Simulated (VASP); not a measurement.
# Ni (Fm-3m) in VASP: further runs

The runs below take Ni through single point, with PBE.

Program: VASP 6.6.1. These are calculated values, not measurements. Logs are shortened: lines on timing, memory, paths and dates and some standing lists are left out, and cuts for length are marked.

### 1 The cell of the first run

Symmetry: Fm-3m, No. 225, cubic system. Conventional cell: a = 3.536 Å, b = 3.536 Å, c = 3.536 Å, α = 90.00°, β = 90.00°, γ = 90.00°. Within 3.3 Å of Ni (site symmetry m-3m) lie 12 Ni at 2.50 Å.

### 2 Single point, PBE

The input, INCAR:

```
PREC = Accurate
ENCUT = 600
EDIFF = 1E-6
ISMEAR = -1
SIGMA = 0.05
LREAL = F
LASPH = T
NELM = 120
ALGO = Normal
ISIF = 2
LWAVE = F
LCHARG = F
GGA = PE
NBANDS = 11
GGA_COMPAT = F
```

The input, KPOINTS:

```
Automatic mesh
0
Gamma
  7 7 7
```

The input, POSCAR:

```
Ni
1.0
    0.0000000000      1.7678000000      1.7678000000
    1.7678000000      0.0000000000      1.7678000000
    1.7678000000      1.7678000000      0.0000000000
Ni
1
Direct
    0.0000000000      0.0000000000      0.0000000000
```

Potentials or basis: VASP PAW PBE potentials, release 64 (Ni).

On the command line:

```
cat potpaw_PBE.64/Ni/POTCAR > POTCAR
mpirun -np 1 vasp_std > vasp.out
```

OUTCAR:

```text
PREC = Accurate
   ENCUT = 600
   EDIFF = 1E-6
   ISMEAR = -1
   LREAL = F
   LASPH = T
   NELM = 120
   ISIF = 2
   GGA = PE

 ion  position               nearest neighbor table
   1  0.000  0.000  0.000-

  LATTYP: Found a face centered cubic cell.
 ALAT       =     3.5356000000

  Lattice vectors:

 A1 = (   0.0000000000,   1.7678000000,   1.7678000000)
 A2 = (   1.7678000000,   0.0000000000,   1.7678000000)
 A3 = (   1.7678000000,   1.7678000000,   0.0000000000)

Analysis of symmetry for initial positions (statically):
=====================================================================
 Subroutine PRICEL returns:
 Original cell was already a primitive cell.

 Routine SETGRP: Setting up the symmetry group for a
 face centered cubic supercell.

 Subroutine GETGRP returns: Found 48 space group operations
 (whereof 48 operations were pure point group operations)
 out of a pool of 48 trial point group operations.

The static configuration has the point symmetry O_h .

Analysis of symmetry for dynamics (positions and initial velocities):
=====================================================================
 Subroutine PRICEL returns:
 Original cell was already a primitive cell.

 Routine SETGRP: Setting up the symmetry group for a
 face centered cubic supercell.

 Subroutine GETGRP returns: Found 48 space group operations
 (whereof 48 operations were pure point group operations)
 out of a pool of 48 trial point group operations.

The dynamic configuration has the point symmetry O_h .

 Subroutine INISYM returns: Found 48 space group operations
 (whereof 48 operations are pure point group operations),
 and found     1 'primitive' translations

----------------------------------------------------------------------------------------

                                     Primitive cell

  volume of cell :      11.0492

  direct lattice vectors                    reciprocal lattice vectors
     0.000000000  1.767800000  1.767800000    -0.282837425  0.282837425  0.282837425
     1.767800000  0.000000000  1.767800000     0.282837425 -0.282837425  0.282837425
     1.767800000  1.767800000  0.000000000     0.282837425  0.282837425 -0.282837425

  length of vectors
     2.500046736  2.500046736  2.500046736     0.489888790  0.489888790  0.489888790

  position of ions in fractional coordinates (direct lattice)
     0.000000000  0.000000000  0.000000000

  ion indices of the primitive-cell ions
   primitive index   ion index
                 1           1

[... 73 lines left out ...]
   ISYM   =      2    0-nonsym 1-usesym 2-fastsym
   POTIM  = 0.5000    time-step for ionic-motion
   TEBEG  =    0.0;   TEEND  =   0.0 temperature during run
   PSTRESS=    0.0 pullay stress
   NELECT =      10.0000    total number of electrons
   NUPDOWN=      -1.0000    fix difference up-down
   EMIN   =  10.00;   EMAX   =-10.00  energy-range for DOS
   EFERMI =   0.00;   METHOD = LEGACY
   ISMEAR =    -1;   SIGMA  =   0.05  broadening in eV -4-tet -1-fermi 0-gaus
   EFERMI_NEDOS =   21; number of points for ismear=-14 and -15
   IALGO  =     38    algorithm
   IMIX   =      4    mixing-type and parameters
     AMIX     =   0.40;   BMIX     =  1.00
     AMIX_MAG =   1.60;   BMIX_MAG =  1.00
  volume/ion in A,a.u.               =      11.05        74.56
  Fermi-wavevector in a.u.,A,eV,Ry     =   1.583550  2.992475 34.118373  2.507630
  Thomas-Fermi vector in A             =   2.683303
   LORBIT       =      0    0 simple, 1 ext, 2 COOP (PROOUT), +10 PAW based schemes
   GGA     = PE    functional components
   LHFCALC =     F    Hartree Fock is set to
   AEXX    =    0.0000 exact exchange contribution
   IVDW    =     0    specifies the selected vdW correction
   LEPSILON=     F    determine dielectric tensor
   LRPA    =     F    only Hartree local field effects (RPA)
 non-spin polarized calculation
  energy-cutoff  :      600.00
  volume of cell :       11.05
 maximum number of plane-waves:       378
   NGX =  9   NGY =  9   NGZ =  9

 number of electron      10.0000010 magnetization

 Free energy of the ion-electron system (eV)
  ---------------------------------------------------
  ext. energy  EPLUGINS =         0.00000000
  ---------------------------------------------------
  free energy    TOTEN  =        -5.43259176 eV

  energy without entropy =       -5.40027559  energy(sigma->0) =       -5.41643368

 E-fermi :   8.9905     XC(G=0): -13.1620

 val. band max:        8.9838331550   @ k =   0.4286   0.2857   0.0000
 cond. band min:       9.0044692418   @ k =  -0.2857   0.4286   0.1429
 fundamental gap:      0.0206360869
 Fermi energy:         8.9905406866

 k-point     1 :       0.0000    0.0000    0.0000
  band No.  band energies     occupation
      1       0.2382      2.00000
      2       7.1703      2.00000
      3       7.1703      2.00000
      4       7.1703      2.00000
      5       8.2430      2.00000
      6       8.2430      2.00000
      7      32.6663      0.00000
      8      36.4838      0.00000
      9      36.4838      0.00000
     10      36.4838      0.00000
     11      39.4382      0.00000
[... 253 lines left out ...]
 k-point    20 :      -0.2857    0.4286    0.1429
  band No.  band energies     occupation
      1       5.7473      2.00000
      2       6.1194      2.00000
      3       6.8026      2.00000
      4       8.1943      2.00000
      5       9.0045      0.86161
      6      15.8043      0.00000
      7      16.2514      0.00000
      8      19.4249      0.00000
      9      22.7379      0.00000
     10      35.5119      0.00000
     11      41.7858      0.00000

------------------------ aborting loop because EDIFF is reached ----------------------------------------

  FORCE on cell =-STRESS in cart. coord.  units (eV):
  Direction    XX          YY          ZZ          XY          YZ          ZX
  --------------------------------------------------------------------------------------
  -------------------------------------------------------------------------------------
  Total       -0.2732496     -0.2732496     -0.2732496     -0.0000000     -0.0000000     -0.0000000
  in kB      -39.6224025    -39.6224025    -39.6224025     -0.0000000     -0.0000000     -0.0000000
  external PRESSURE =     -39.6224025 kB  Pullay stress =       0.0000000 kB

 VOLUME and BASIS-vectors are now :
 -----------------------------------------------------------------------------
  energy-cutoff  :      600.00
  volume of cell :       11.05
      direct lattice vectors                 reciprocal lattice vectors
     0.000000000  1.767800000  1.767800000    -0.282837425  0.282837425  0.282837425
     1.767800000  0.000000000  1.767800000     0.282837425 -0.282837425  0.282837425
     1.767800000  1.767800000  0.000000000     0.282837425  0.282837425 -0.282837425

 POSITION                                       TOTAL-FORCE (eV/Angst)
 -----------------------------------------------------------------------------------
      0.00000      0.00000      0.00000        -0.000000      0.000000     -0.000000
 -----------------------------------------------------------------------------------
    total drift:                                0.000000      0.000000      0.000000

  FREE ENERGIE OF THE ION-ELECTRON SYSTEM (eV)
  ---------------------------------------------------
  free  energy   TOTEN  =        -5.4325917647 eV

  energy  without entropy=       -5.4002755937  energy(sigma->0) =       -5.41643368
```

Wall time 2.9 s (1 thread of Intel Xeon Platinum 8488C (Sapphire Rapids), shared host); peak memory 0.12 GiB.

What came out:

| Item | Value |
| --- | --- |
| Free energy | -5.4326 eV |
| Pressure | -4.0 GPa |
| Band gap on the k mesh | zero (band 5 reaches 9.06 eV, above the bottom of band 6 at 8.20 eV) |

Levels at points of the mesh, in eV from the Fermi level:
| k point | band 2 | band 3 | band 4 | band 5 | band 6 | band 7 | band 8 | band 9 |
| --- | --- | --- | --- | --- | --- | --- | --- | --- |
| (0.00, 0.00, 0.00) | -1.82 | -1.82 | -1.82 | -0.75 | -0.75 | 23.68 | 27.49 | 27.49 |

Caveat: the k points lie up to 0.44 Å⁻¹ apart; the run has no spin polarisation. Spin polarisation is off, so any magnetic state and its effect on volume and gap are missing.

(Part 1 of 2 ends here.)
